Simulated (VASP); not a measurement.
# MoS2 (P6_3/mmc) in VASP: a series of runs, part 2 of 2

VASP 6.6.1. Earlier steps stand in the parts before.

## (3) Relaxation of cell and atoms, PBE, target pressure 90 GPa, at which the enthalpy is minimised

This run uses another cell than the first one, of 11.90 Å³/atom.

The input, INCAR:

```
  PREC = Accurate
  ENCUT = 600
  EDIFF = 1E-6
  ISMEAR = 0
  SIGMA = 0.1
  LREAL = False
  LASPH = True
  NELM = 60
  ALGO = Normal
  ISIF = 3
  LWAVE = False
  LCHARG = False
  GGA = PE
  IBRION = 2
  NSW = 70
  EDIFFG = -0.008
  PSTRESS = 900.0
```

The input, KPOINTS:

```
Automatic mesh
0
Gamma
  12 12 4
```

The input, POSCAR:

```
MoS2
1.0
    2.8338961084      0.0000000000      0.0000000000
   -1.4169480542      2.4542260216      0.0000000000
    0.0000000000      0.0000000000     10.2648440076
Mo S
2 4
Direct
    0.6666666667      0.3333333333      0.2500000000
    0.3333333333      0.6666666667      0.7500000000
    0.6666666667      0.3333333333      0.5994178946
    0.3333333333      0.6666666667      0.4005821054
    0.6666666667      0.3333333333      0.9005821054
    0.3333333333      0.6666666667      0.0994178946
```

Potentials or basis: VASP PAW PBE potentials, release 64 (Mo_sv, S).

On the command line:

```
> cat potpaw_PBE.64/Mo_sv/POTCAR potpaw_PBE.64/S/POTCAR > POTCAR
> mpirun -np 1 vasp_std > vasp.out
```

OUTCAR:

```text
PREC = Accurate
   ENCUT = 600
   EDIFF = 1E-6
   ISMEAR = 0
   LREAL = False
   LASPH = True
   NELM = 60
   ISIF = 3
   GGA = PE
   IBRION = 2
   NSW = 70
   EDIFFG = -0.008
   PSTRESS = 900.0

 ion  position               nearest neighbor table
   1  0.667  0.333  0.250-   4 2.25   6 2.25   4 2.25   6 2.25   4 2.25   6 2.25
   2  0.333  0.667  0.750-   3 2.25   5 2.25   3 2.25   5 2.25   3 2.25   5 2.25
   3  0.667  0.333  0.599-   2 2.25   2 2.25   2 2.25   4 2.62   4 2.62   4 2.62
   4  0.333  0.667  0.401-   1 2.25   1 2.25   1 2.25   3 2.62   3 2.62   3 2.62
   5  0.667  0.333  0.901-   2 2.25   2 2.25   2 2.25   6 2.62   6 2.62   6 2.62
   6  0.333  0.667  0.099-   1 2.25   1 2.25   1 2.25   5 2.62   5 2.62   5 2.62

  LATTYP: Found a hexagonal cell.
 ALAT       =     2.8338961084
 C/A-ratio  =     3.6221666621

  Lattice vectors:

 A1 = (   2.8338961084,   0.0000000000,   0.0000000000)
 A2 = (  -1.4169480542,   2.4542260216,   0.0000000000)
 A3 = (   0.0000000000,   0.0000000000,  10.2648440076)

Analysis of symmetry for initial positions (statically):
=====================================================================
 Subroutine PRICEL returns:
 Original cell was already a primitive cell.

 Routine SETGRP: Setting up the symmetry group for a
 hexagonal supercell.

 Subroutine GETGRP returns: Found 24 space group operations
 (whereof 12 operations were pure point group operations)
 out of a pool of 24 trial point group operations.

The static configuration has the point symmetry D_3d.
 The point group associated with its full space group is D_6h.

Analysis of symmetry for dynamics (positions and initial velocities):
=====================================================================
 Subroutine PRICEL returns:
 Original cell was already a primitive cell.

 Routine SETGRP: Setting up the symmetry group for a
 hexagonal supercell.

 Subroutine GETGRP returns: Found 24 space group operations
 (whereof 12 operations were pure point group operations)
 out of a pool of 24 trial point group operations.

The dynamic configuration has the point symmetry D_3d.
 The point group associated with its full space group is D_6h.

 Subroutine INISYM returns: Found 24 space group operations
 (whereof 12 operations are pure point group operations),
 and found     1 'primitive' translations

----------------------------------------------------------------------------------------

                                     Primitive cell

  volume of cell :      71.3922

  direct lattice vectors                    reciprocal lattice vectors
     2.833896108  0.000000000  0.000000000     0.352871087  0.203730217  0.000000000
    -1.416948054  2.454226022  0.000000000     0.000000000  0.407460434  0.000000000
     0.000000000  0.000000000 10.264844008     0.000000000  0.000000000  0.097419893

  length of vectors
     2.833896108  2.833896108 10.264844008     0.407460434  0.407460434  0.097419893

  position of ions in fractional coordinates (direct lattice)
     0.666666667  0.333333333  0.250000000
     0.333333333  0.666666667  0.750000000
     0.666666667  0.333333333  0.599417895
     0.333333333  0.666666667  0.400582105
     0.666666667  0.333333333  0.900582105
     0.333333333  0.666666667  0.099417895

  ion indices of the primitive-cell ions
   primitive index   ion index
                 1           1
                 2           2
                 3           3
                 4           4
[... 34 lines left out ...]
  0.250000 -0.000000  0.000000      6.000000
  0.333333 -0.000000  0.000000      6.000000
  0.416667  0.000000  0.000000      6.000000
[... 16 lines left out ...]
  0.250000 -0.000000  0.250000     12.000000
  0.333333 -0.000000  0.250000     12.000000
 [... further k-points ...]
   k-points           NKPTS =     57   k-points in BZ     NKDIM =     57   number of bands    NBANDS=     31
   number of dos      NEDOS =    301   number of ions     NIONS =      6
   total plane-waves  NPLWV =  48384
   dimension x,y,z NGX =    24 NGY =   24 NGZ =   84
   dimension x,y,z NGXF=    48 NGYF=   48 NGZF=  168
   ions per type =               2   4
   NGX,Y,Z   is equivalent  to a cutoff of  14.08, 14.08, 13.60 a.u.
   NGXF,Y,Z  is equivalent  to a cutoff of  28.16, 28.16, 27.21 a.u.
 SYSTEM =  unknown system
   PREC   = accura    normal or accurate (medium, high low for compatibility)
   ISTART =      0    job   : 0-new  1-cont  2-samecut
   ICHARG =      2    charge: 1-file 2-atom 10-const
   ISPIN  =      1    spin polarized calculation?
   LNONCOLLINEAR =      F non collinear calculations
   LSORBIT =      F    spin-orbit coupling
   LASPH  =      T    aspherical Exc in radial PAW
   ENCUT  =  600.0 eV  44.10 Ry    6.64 a.u.   5.66  5.66 20.50*2*pi/ulx,y,z
   NELM   =     60;   NELMIN=  2; NELMDL= -5     # of ELM steps
   EDIFF  = 0.1E-05   stopping-criterion for ELM
   LREAL  =      F    real-space projection
   EDIFFG = -.8E-02   stopping-criterion for IOM
   NSW    =     70    number of steps for IOM
   IBRION =      2    ionic relax: 0-MD 1-quasi-New 2-CG
   NFREE  =      1    steps in history (QN), initial steepest desc. (CG)
   ISIF   =      3    stress and relaxation
   ISYM   =      2    0-nonsym 1-usesym 2-fastsym
   POTIM  = 0.5000    time-step for ionic-motion
   TEBEG  =    0.0;   TEEND  =   0.0 temperature during run
   PSTRESS=  900.0 pullay stress
   NELECT =      52.0000    total number of electrons
   NUPDOWN=      -1.0000    fix difference up-down
   EMIN   =  10.00;   EMAX   =-10.00  energy-range for DOS
   EFERMI =   0.00;   METHOD = LEGACY
   ISMEAR =     0;   SIGMA  =   0.10  broadening in eV -4-tet -1-fermi 0-gaus
   EFERMI_NEDOS =   21; number of points for ismear=-14 and -15
   IALGO  =     38    algorithm
   IMIX   =      4    mixing-type and parameters
     AMIX     =   0.40;   BMIX     =  1.00
     AMIX_MAG =   1.60;   BMIX_MAG =  1.00
  volume/ion in A,a.u.               =      11.90        80.30
  Fermi-wavevector in a.u.,A,eV,Ry     =   1.472965  2.783500 29.519540  2.169625
  Thomas-Fermi vector in A             =   2.587915
   LORBIT       =      0    0 simple, 1 ext, 2 COOP (PROOUT), +10 PAW based schemes
   GGA     = PE    functional components
   LHFCALC =     F    Hartree Fock is set to
   AEXX    =    0.0000 exact exchange contribution
   IVDW    =     0    specifies the selected vdW correction
   LEPSILON=     F    determine dielectric tensor
   LRPA    =     F    only Hartree local field effects (RPA)
 conjugate gradient relaxation of ions
 non-spin polarized calculation
 Gauss-broadening in eV      SIGMA  =   0.10
  energy-cutoff  :      600.00
  volume of cell :       71.39
 maximum number of plane-waves:      2405
 NGX is ok and might be reduce to    24

--------------------------------------- Ionic step        1  -------------------------------------------

 number of electron      51.9999999 magnetization

 Free energy of the ion-electron system (eV)
  ---------------------------------------------------
  ext. energy  EPLUGINS =         0.00000000
  ---------------------------------------------------
  free energy    TOTEN  =       -37.65774981 eV

  energy without entropy =      -37.65312313  energy(sigma->0) =      -37.65543647

------------------------ aborting loop because EDIFF is reached ----------------------------------------

  FORCE on cell =-STRESS in cart. coord.  units (eV):
  Direction    XX          YY          ZZ          XY          YZ          ZX
  --------------------------------------------------------------------------------------
  -------------------------------------------------------------------------------------
  Total       35.7896970     35.7896970     38.5526869      0.0000000      0.0000000      0.0000000
  in kB      803.1890313    803.1890313    865.1957913      0.0000000      0.0000000      0.0000000
  external PRESSURE =     -76.1420487 kB  Pullay stress =     900.0000000 kB
[... 281 lines left out ...]
--------------------------------------- Ionic step        8  -------------------------------------------

 number of electron      51.9999994 magnetization

 Free energy of the ion-electron system (eV)
  ---------------------------------------------------
  ext. energy  EPLUGINS =         0.00000000
  ---------------------------------------------------
  free energy    TOTEN  =       -36.23435881 eV

  energy without entropy =      -36.23064314  energy(sigma->0) =      -36.23250097

 E-fermi :  14.9690     XC(G=0): -13.5151

 val. band max:       14.9292138311   @ k =   0.2500   0.1667   0.0000
 cond. band min:      14.9994206043   @ k =   0.4167   0.1667   0.0000
 fundamental gap:      0.0702067732
 Fermi energy:        14.9689750786

 k-point     1 :       0.0000    0.0000    0.0000
  band No.  band energies     occupation
      1     -46.4930      2.00000
      2     -46.4930      2.00000
      3     -21.0237      2.00000
      4     -21.0163      2.00000
      5     -20.0588      2.00000
      6     -20.0588      2.00000
[... 805 lines left out ...]
     30      17.1927      0.00000
     31      18.1422      0.00000

 [... further k-points ...]
[... 5 lines left out ...]
  --------------------------------------------------------------------------------------
  -------------------------------------------------------------------------------------
  Total       38.4003119     38.4003119     38.3901365      0.0000000     -0.0000000      0.0000000
  in kB      900.8122389    900.8122390    900.5735405      0.0000000     -0.0000000      0.0000000
  external PRESSURE =       0.7326728 kB  Pullay stress =     900.0000000 kB
[... 25 lines left out ...]
  energy  without entropy=      -36.2306431361  energy(sigma->0) =      -36.23250097

  enthalpy is  TOTEN    =         2.1313284868 eV   P V=       38.3656872943

 reached required accuracy - stopping structural energy minimisation
```

Run time: 15 min. Hardware: 1 thread of Intel Xeon 6975P-C (Granite Rapids), shared host; peak memory 0.3 GiB.

What came out:

- Free energy: -36.2344 eV
- Relaxed volume: 11.38 Å³/atom
- Relaxed cell: a = 2.783 Å, b = 2.783 Å, c = 10.184 Å, α = 90.00°, β = 90.00°, γ = 120.00°
- Space group after relaxing (to 0.1 Å): P6_3/mmc (No. 194)
- Energy change on relaxing (the run minimises the enthalpy): +237.2 meV/atom
- Ionic steps: 8
- Pressure after relaxing: 90.1 GPa
- Band gap on the k mesh: zero (bands 26 and 27 overlap by 1.90 eV)

Forces in eV/Å, atoms in the order of the input:
```
Mo   0.000  0.000  0.000
Mo   0.000  0.000  0.000
S    0.000  0.000  0.002
S    0.000  0.000 -0.002
S    0.000  0.000 -0.002
S    0.000  0.000  0.002
```

Step by step:
```tsv
step	energy change (eV)	largest force (eV/Å)	pressure (GPa)	volume (Å³)
1	0.0000	1.6116	82.39	71.39
2	3.0281	0.4114	108.09	65.70
3	1.7811	0.8912	97.77	67.75
4	0.7684	2.2234	67.96	70.22
5	1.4057	0.0172	89.63	68.34
6	1.4152	0.0405	89.85	68.32
7	1.4289	0.0205	90.16	68.29
8	1.4234	0.0022	90.07	68.30
```

Final structure:
```
Mo S
1.0
     2.78281    0.00000    0.00000
    -1.39141    2.40999    0.00000
     0.00000    0.00000   10.18386
Mo S
2 4
Direct
  0.66667 0.33333 0.25000
  0.33333 0.66667 0.75000
  0.66667 0.33333 0.59260
  0.33333 0.66667 0.40740
  0.66667 0.33333 0.90740
  0.33333 0.66667 0.09260
```

Caveat: the cell is relaxed towards a set pressure, so the run minimises the enthalpy, not the energy.

The gap in the log of VASP goes by the Fermi energy; the results here count the filled bands.